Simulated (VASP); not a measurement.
A run of VASP 6.6.1:

INCAR

```
PREC     = Accurate       # precision mode
ENCUT    = 600            # plane-wave cutoff, eV
EDIFF    = 1E-6           # SCF threshold, eV
ISMEAR   = 1              # smearing method
SIGMA    = 0.02           # smearing width, eV
LREAL    = F              # projectors in reciprocal space
LASPH    = T              # aspherical terms in the spheres
NELM     = 120            # most SCF steps
ALGO     = Normal         # electronic algorithm
ISIF     = 2              # what is computed and relaxed
LWAVE    = F              # write WAVECAR
LCHARG   = T              # write CHGCAR
GGA      = PE             # functional
LELF     = T              # ELF
LVHAR    = T            
NBANDS   = 12             # bands
GGA_COMPAT= F
```

File KPOINTS:

```
regular mesh
0
Gamma
  7 7 4
```

The input POSCAR:

```
MgC2
1.0
    2.6533943558      0.0000000000      0.0000000000
   -1.3266971779      2.2979069184      0.0000000000
    0.0000000000      0.0000000000      4.1118635823
Mg C
1 2
Direct
    0.0000000000      0.0000000000      0.0000000000
    0.3333333333      0.6666666667      0.4388793092
    0.6666666667      0.3333333333      0.5611206908
```

Potentials or basis: VASP PAW PBE potentials, release 64 (Mg, C).

Command:

```bash
$ cat potpaw_PBE.64/Mg/POTCAR potpaw_PBE.64/C/POTCAR > POTCAR
$ mpirun -np 1 vasp_std > vasp.out
```

Hardware: 1 thread of Intel Xeon 8481C, on a shared host.

Problem. Estimate the wall time of this run.

Solution. Wall time 7.4 s on 1 thread of Intel Xeon 8481C, with other jobs on the host, peak memory 0.16 GiB. Counts: scf iterations 11, k points 28.
